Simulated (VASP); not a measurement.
# CaC2 (C2/c) in VASP: single point with LDA

Aim: the single point of CaC2 with LDA.

Everything below comes from runs of VASP 6.6.1. Logs are shortened: lines on timing, memory, paths and dates and some standing lists are left out, and cuts for length are marked.

## 1. The cell of the first run

It takes space group C2/c (No. 15, monoclinic). Conventional cell: a = 6.421 Å, b = 4.011 Å, c = 7.205 Å, α = 90.00°, β = 105.68°, γ = 90.00°. Within 3.3 Å of Ca (site symmetry 2) lie 10 C at 2.51 to 3.03 Å. C (site symmetry 1) has 1 C at 1.25 Å within 1.7 Å.

## 2. Single point, LDA

INCAR reads:

```
SYSTEM = CaC2
  PREC = Accurate
  ENCUT = 600
  EDIFF = 1E-6
  ISMEAR = 0
  SIGMA = 0.02
  LREAL = .FALSE.
  LASPH = .TRUE.
  NELM = 120
  ALGO = Normal
  ISIF = 2
  LWAVE = .FALSE.
  LCHARG = .FALSE.
  GGA = CA
  NBANDS = 27
  GGA_COMPAT = .FALSE.
```

KPOINTS reads:

```
regular mesh
0
G
  8 8 4
  0 0 0
```

POSCAR reads:

```
CaC2
1.0
    3.2102608540     -2.0054864193      0.0445783300
    3.2102608540      2.0054864193      0.0445783300
   -2.0437406822      0.0000000000      6.9094238816
Ca C
2 4
Direct
    0.1672373328      0.8327626672      0.7500000000
    0.8327626672      0.1672373328      0.2500000000
    0.4253339093      0.1470546398      0.5611358307
    0.8529453602      0.5746660907      0.9388641693
    0.1470546398      0.4253339093      0.0611358307
    0.5746660907      0.8529453602      0.4388641693
```

Potentials or basis: VASP PAW LDA potentials, release 64 (Ca_sv, C).

Run with:

```sh
cat potpaw_LDA.64/Ca_sv/POTCAR potpaw_LDA.64/C/POTCAR > POTCAR
mpirun -np 1 vasp_std > vasp.out
```

OUTCAR:

```text
SYSTEM = CaC2
   PREC = Accurate
   ENCUT = 600
   EDIFF = 1E-6
   ISMEAR = 0
   LREAL = .FALSE.
   LASPH = .TRUE.
   NELM = 120
   ISIF = 2
   GGA = CA

 ion  position               nearest neighbor table
   1  0.167  0.833  0.750-   4 2.51   3 2.51   4 2.57   3 2.57
   2  0.833  0.167  0.250-   6 2.51   5 2.51   6 2.57   5 2.57
   3  0.425  0.147  0.561-   6 1.25   1 2.51   1 2.57
   4  0.853  0.575  0.939-   5 1.25   1 2.51   1 2.57
   5  0.147  0.425  0.061-   4 1.25   2 2.51   2 2.57
   6  0.575  0.853  0.439-   3 1.25   2 2.51   2 2.57

  LATTYP: Found a base centered monoclinic cell.
 ALAT       =     6.4211407018
 B/A-ratio  =     0.6246511367
 C/A-ratio  =     1.1221286947
 COS(beta)  =    -0.2703003018

  Lattice vectors:

 A1 = (   3.2102608540,  -2.0054864193,   0.0445783300)
 A2 = (   3.2102608540,   2.0054864193,   0.0445783300)
 A3 = (  -2.0437406822,   0.0000000000,   6.9094238816)

Analysis of symmetry for initial positions (statically):
=====================================================================
 Subroutine PRICEL returns:
 Original cell was already a primitive cell.

 Routine SETGRP: Setting up the symmetry group for a
 base centered monoclinic supercell.

 Subroutine GETGRP returns: Found  4 space group operations
 (whereof  2 operations were pure point group operations)
 out of a pool of  4 trial point group operations.

The static configuration has the point symmetry S_2 .
 The point group associated with its full space group is C_2h.

Analysis of symmetry for dynamics (positions and initial velocities):
=====================================================================
 Subroutine PRICEL returns:
 Original cell was already a primitive cell.

 Routine SETGRP: Setting up the symmetry group for a
 base centered monoclinic supercell.

 Subroutine GETGRP returns: Found  4 space group operations
 (whereof  2 operations were pure point group operations)
 out of a pool of  4 trial point group operations.

The dynamic configuration has the point symmetry S_2 .
 The point group associated with its full space group is C_2h.

 Subroutine INISYM returns: Found  4 space group operations
 (whereof  2 operations are pure point group operations),
 and found     1 'primitive' translations

----------------------------------------------------------------------------------------

                                     Primitive cell

  volume of cell :      89.3330

  direct lattice vectors                    reciprocal lattice vectors
     3.210260854 -2.005486419  0.044578330     0.155113469 -0.249316074  0.045881062
     3.210260854  2.005486419  0.044578330     0.155113469  0.249316074  0.045881062
    -2.043740682  0.000000000  6.909423882    -0.002001527  0.000000000  0.144137835

  length of vectors
     3.785464008  3.785464008  7.205346234     0.297193144  0.297193144  0.144151731

  position of ions in fractional coordinates (direct lattice)
     0.167237333  0.832762667  0.750000000
     0.832762667  0.167237333  0.250000000
     0.425333909  0.147054640  0.561135831
     0.852945360  0.574666091  0.938864169
     0.147054640  0.425333909  0.061135831
     0.574666091  0.852945360  0.438864169

  ion indices of the primitive-cell ions
   primitive index   ion index
                 1           1
                 2           2
                 3           3
                 4           4
                 5           5
                 6           6

----------------------------------------------------------------------------------------

 KPOINTS: regular mesh

Automatic generation of k-mesh.
 Grid dimensions read from file:
 generate k-points for:    8    8    4

 Generating k-lattice:

  Cartesian coordinates                     Fractional coordinates (reciprocal lattice)
     0.019389184 -0.031164509  0.005735133     0.125000000  0.000000000 -0.000000000
     0.019389184  0.031164509  0.005735133     0.000000000  0.125000000 -0.000000000
    -0.000500382  0.000000000  0.036034459     0.000000000  0.000000000  0.250000000

  Length of vectors
     0.037149143  0.037149143  0.036037933

  Shift w.r.t. Gamma in fractional coordinates (k-lattice)
     0.000000000  0.000000000  0.000000000

 Subroutine IBZKPT returns following result:
 ===========================================

 Found     78 irreducible k-points:

 Following reciprocal coordinates:
            Coordinates               Weight
  0.000000  0.000000  0.000000      1.000000
  0.125000 -0.000000 -0.000000      4.000000
  0.250000 -0.000000 -0.000000      4.000000
  0.375000 -0.000000  0.000000      4.000000
  0.500000 -0.000000 -0.000000      2.000000
  0.125000  0.125000 -0.000000      2.000000
[... 16 lines left out ...]
  0.125000 -0.000000  0.250000      4.000000
  0.250000 -0.000000  0.250000      4.000000
 [... further k-points ...]
   k-points           NKPTS =     78   k-points in BZ     NKDIM =     78   number of bands    NBANDS=     27
   number of dos      NEDOS =    301   number of ions     NIONS =      6
   total plane-waves  NPLWV =  54000
   dimension x,y,z NGX =    30 NGY =   30 NGZ =   60
   dimension x,y,z NGXF=    60 NGYF=   60 NGZF=  120
   ions per type =               2   4
   NGX,Y,Z   is equivalent  to a cutoff of  13.18, 13.18, 13.84 a.u.
   NGXF,Y,Z  is equivalent  to a cutoff of  26.35, 26.35, 27.69 a.u.
 SYSTEM =  CaC2
   PREC   = accura    normal or accurate (medium, high low for compatibility)
   ISTART =      0    job   : 0-new  1-cont  2-samecut
   ICHARG =      2    charge: 1-file 2-atom 10-const
   ISPIN  =      1    spin polarized calculation?
   LNONCOLLINEAR =      F non collinear calculations
   LSORBIT =      F    spin-orbit coupling
   LASPH  =      T    aspherical Exc in radial PAW
   ENCUT  =  600.0 eV  44.10 Ry    6.64 a.u.   7.56  7.56 14.39*2*pi/ulx,y,z
   NELM   =    120;   NELMIN=  2; NELMDL= -5     # of ELM steps
   EDIFF  = 0.1E-05   stopping-criterion for ELM
   LREAL  =      F    real-space projection
   EDIFFG = 0.1E-04   stopping-criterion for IOM
   NSW    =      0    number of steps for IOM
   IBRION =     -1    ionic relax: 0-MD 1-quasi-New 2-CG
   NFREE  =      0    steps in history (QN), initial steepest desc. (CG)
   ISIF   =      2    stress and relaxation
   ISYM   =      2    0-nonsym 1-usesym 2-fastsym
   POTIM  = 0.5000    time-step for ionic-motion
   TEBEG  =    0.0;   TEEND  =   0.0 temperature during run
   PSTRESS=    0.0 pullay stress
   NELECT =      36.0000    total number of electrons
   NUPDOWN=      -1.0000    fix difference up-down
   EMIN   =  10.00;   EMAX   =-10.00  energy-range for DOS
   EFERMI =   0.00;   METHOD = LEGACY
   ISMEAR =     0;   SIGMA  =   0.02  broadening in eV -4-tet -1-fermi 0-gaus
   EFERMI_NEDOS =   21; number of points for ismear=-14 and -15
   IALGO  =     38    algorithm
   IMIX   =      4    mixing-type and parameters
     AMIX     =   0.40;   BMIX     =  1.00
     AMIX_MAG =   1.60;   BMIX_MAG =  1.00
  volume/ion in A,a.u.               =      14.89       100.47
  Fermi-wavevector in a.u.,A,eV,Ry     =   1.209219  2.285093 19.894585  1.462211
  Thomas-Fermi vector in A             =   2.344803
   LORBIT       =      0    0 simple, 1 ext, 2 COOP (PROOUT), +10 PAW based schemes
   GGA     = CA    functional components
   LHFCALC =     F    Hartree Fock is set to
   AEXX    =    0.0000 exact exchange contribution
   IVDW    =     0    specifies the selected vdW correction
   LEPSILON=     F    determine dielectric tensor
   LRPA    =     F    only Hartree local field effects (RPA)
 non-spin polarized calculation
 Gauss-broadening in eV      SIGMA  =   0.02
  energy-cutoff  :      600.00
  volume of cell :       89.33
 maximum number of plane-waves:      3001
   NGX = 15   NGY = 15   NGZ = 29

 number of electron      35.9999997 magnetization

 Free energy of the ion-electron system (eV)
  ---------------------------------------------------
  ext. energy  EPLUGINS =         0.00000000
  ---------------------------------------------------
  free energy    TOTEN  =       -44.41684266 eV

  energy without entropy =      -44.41684266  energy(sigma->0) =      -44.41684266

 E-fermi :   1.3001     XC(G=0): -10.1180

 val. band max:        1.1956224103   @ k =  -0.2500   0.2500   0.0000
 cond. band min:       2.8039807427   @ k =   0.5000   0.5000  -0.0000
 fundamental gap:      1.6083583324
 Fermi energy:         1.3001059400

 k-point     1 :       0.0000    0.0000    0.0000
  band No.  band energies     occupation
      1     -36.4518      2.00000
      2     -36.4399      2.00000
      3     -17.9955      2.00000
      4     -17.7911      2.00000
      5     -17.7202      2.00000
      6     -17.7157      2.00000
[... 19 lines left out ...]
     26       8.0506      0.00000
     27       8.2737      0.00000

 k-point     2 :       0.1250   -0.0000   -0.0000
  band No.  band energies     occupation
      1     -36.4494      2.00000
      2     -36.4382      2.00000
      3     -17.9823      2.00000
      4     -17.7937      2.00000
      5     -17.7449      2.00000
      6     -17.7397      2.00000
[... 19 lines left out ...]
     26       8.0995      0.00000
     27       8.5079      0.00000

 k-point     3 :       0.2500   -0.0000   -0.0000
  band No.  band energies     occupation
      1     -36.4436      2.00000
      2     -36.4340      2.00000
      3     -17.9527      2.00000
      4     -17.8337      2.00000
      5     -17.8045      2.00000
      6     -17.7792      2.00000
[... 19 lines left out ...]
     26       8.5869      0.00000
     27       9.0240      0.00000

 k-point     4 :       0.3750   -0.0000    0.0000
  band No.  band energies     occupation
      1     -36.4377      2.00000
      2     -36.4300      2.00000
      3     -17.9379      2.00000
      4     -17.9062      2.00000
      5     -17.8450      2.00000
      6     -17.7862      2.00000
[... 19 lines left out ...]
     26       8.8167      0.00000
     27       8.9030      0.00000
[... 516 lines left out ...]
      4     -17.8218      2.00000
      5     -17.7212      2.00000
      6     -17.7164      2.00000
[... 19 lines left out ...]
     26       7.9292      0.00000
     27       8.8035      0.00000

 k-point    23 :       0.1250   -0.0000    0.2500
  band No.  band energies     occupation
      1     -36.4474      2.00000
      2     -36.4402      2.00000
      3     -17.9527      2.00000
      4     -17.8237      2.00000
      5     -17.7497      2.00000
      6     -17.7371      2.00000
[... 19 lines left out ...]
     26       8.2481      0.00000
     27       8.6606      0.00000

 k-point    24 :       0.2500   -0.0000    0.2500
  band No.  band energies     occupation
      1     -36.4417      2.00000
      2     -36.4360      2.00000
      3     -17.9367      2.00000
      4     -17.8259      2.00000
      5     -17.8193      2.00000
      6     -17.7896      2.00000
[... 19 lines left out ...]
     26       8.6739      0.00000
     27       9.0415      0.00000

 [... further k-points ...]
[... 5 lines left out ...]
  --------------------------------------------------------------------------------------
  -------------------------------------------------------------------------------------
  Total        0.1230323      0.2485171      0.2350352      0.0000000      0.0000000      0.0531390
  in kB        2.2065698      4.4571258      4.2153280      0.0000000      0.0000000      0.9530409
  external PRESSURE =       3.6263412 kB  Pullay stress =       0.0000000 kB

 VOLUME and BASIS-vectors are now :
 -----------------------------------------------------------------------------
  energy-cutoff  :      600.00
  volume of cell :       89.33
      direct lattice vectors                 reciprocal lattice vectors
     3.210260854 -2.005486419  0.044578330     0.155113469 -0.249316074  0.045881062
     3.210260854  2.005486419  0.044578330     0.155113469  0.249316074  0.045881062
    -2.043740682  0.000000000  6.909423882    -0.002001527  0.000000000  0.144137835

 POSITION                                       TOTAL-FORCE (eV/Angst)
 -----------------------------------------------------------------------------------
      1.67746      1.33470      5.22665         0.000000      0.008030     -0.000000
      2.69933     -1.33470      1.77193        -0.000000     -0.008030     -0.000000
      0.69070     -0.55809      3.90264         0.016448      0.056749      0.053568
      2.66421     -0.55809      6.55065        -0.016448      0.056749     -0.053568
      1.71257      0.55809      0.44793         0.016448     -0.056749      0.053568
      3.68608      0.55809      3.09594        -0.016448     -0.056749     -0.053568
 -----------------------------------------------------------------------------------
    total drift:                                0.000000      0.000000     -0.000000

  FREE ENERGIE OF THE ION-ELECTRON SYSTEM (eV)
  ---------------------------------------------------
  free  energy   TOTEN  =       -44.4168426578 eV

  energy  without entropy=      -44.4168426578  energy(sigma->0) =      -44.41684266
```

Run time: 7.8 min. Hardware: 1 thread of Intel Xeon 8481C, shared host; peak memory 0.32 GiB.

Results:

* Free energy: -44.4168 eV
* Pressure: 0.4 GPa
* Largest force: 0.080 eV/Å
* Band gap on the k mesh: 1.61 eV (least direct gap 2.30 eV)

Forces on the atoms (eV/Å):
```
Ca   0.000  0.008  0.000
Ca   0.000 -0.008  0.000
C    0.016  0.057  0.054
C   -0.016  0.057 -0.054
C    0.016 -0.057  0.054
C   -0.016 -0.057 -0.054
```

A k mesh can miss the band edges.
